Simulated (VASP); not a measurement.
Runs of VASP 6.6.1 on Mg. The structure is that of space group Im-3m (No. 229), or close to it. The cells are those of the table. 

| level | spin | cell | k mesh | smearing | gap on the mesh (eV) | pressure (GPa) |
| --- | --- | --- | --- | --- | --- | --- |
| r2SCAN+D3(BJ) | off | a = 3.073, b = 3.072, c = 3.033 Å, angles 108.2, 108.9, 110.4°, 1 atom | 8 × 8 × 8 | tetrahedron | none | -1.3 |
| PBEsol | collinear | a = 3.155, b = 3.049, c = 3.002 Å, angles 108.2, 109.9, 110.2°, 1 atom | 8 × 8 × 8 | gaussian 0.1 eV | none | (a) |
| r2SCAN | off | a = 3.054, b = 3.084, c = 3.070 Å, angles 108.4, 109.7, 110.3°, 1 atom | 8 × 8 × 8 | gaussian 0.1 eV | none | 0.0 |
| r2SCAN | off | a = 3.071 Å, angles 109.5°, 1 atom | 11 × 11 × 11 | gaussian 0.1 eV | none | 0.1 |

Q: Estimate the missing entries.

A: (a) 0.3.

Caveats: the PAW data sets were made with another functional, which shifts forces and pressure a little; tetrahedron occupations give inexact forces and stress in metals (at least some runs).

A gap of «none» marks levels without a gap at the run's occupations.

Wall times: r2SCAN single point (2 runs), 20 to 66 s each; PBEsol single point, 47 s; r2SCAN+D3(BJ) single point, 64 s. They ran on one MPI rank of Intel Xeon Platinum 8259CL (Skylake/Cascade Lake). Launch command: `mpirun -np 1 vasp_std > vasp.out`. Each time covers all that its run computed. The hosts were shared with other jobs, which can slow a run.
